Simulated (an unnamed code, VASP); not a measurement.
## AgBr: VASP beside the unnamed code

```
Ag Br
1.0
     0.00000    2.88605    2.88605
     2.88605    0.00000    2.88605
     2.88605    2.88605    0.00000
Ag Br
1 1
Direct
  0.50000 0.50000 0.50000
  0.00000 0.00000 0.00000
```

Alike in both runs: task electric field gradients; functional PBE; k mesh 7 × 7 × 7; occupations fermi-dirac, width 0.02 eV; no spin polarisation.

```csv
,VASP,unnamed code
version,VASP 6.6.1,unnamed code
potentials or method,"VASP PAW PBE potentials, release 64 (Ag, Br), cutoff 400 eV","all-electron PAW with datasets made for the crystal, scalar-relativistic"
```

|  | VASP | unnamed code | unnamed code less VASP |
| --- | --- | --- | --- |
| gap on the k mesh at the Fermi level (eV) | 0.75 | 0.75 | +0.003 |
| pressure (GPa) | 1.3 | 1.5 | +0.24 |

The unnamed code ran all-electron here, and VASP with PAW potentials.

Cost of the runs:

|  | VASP | unnamed code |
| --- | --- | --- |
| wall time | not given | 10 s |
| run on | 1 core | 1 thread |
| processor | Intel Xeon 6975P-C (Granite Rapids) | Arm Neoverse V1 |
| launch command | `mpirun -np 1 vasp_std > vasp.out` | `dft run input.yaml --threads 1 --pin off --max-ram 2048MiB --backend cpu --events-out ev --progress --plain --runs-dir out` |

Each time is that of a single run on a host shared with other jobs, which can slow it. A run may also have computed things that aren't shown. The unnamed code was a development build. These times show the scale of the cost.
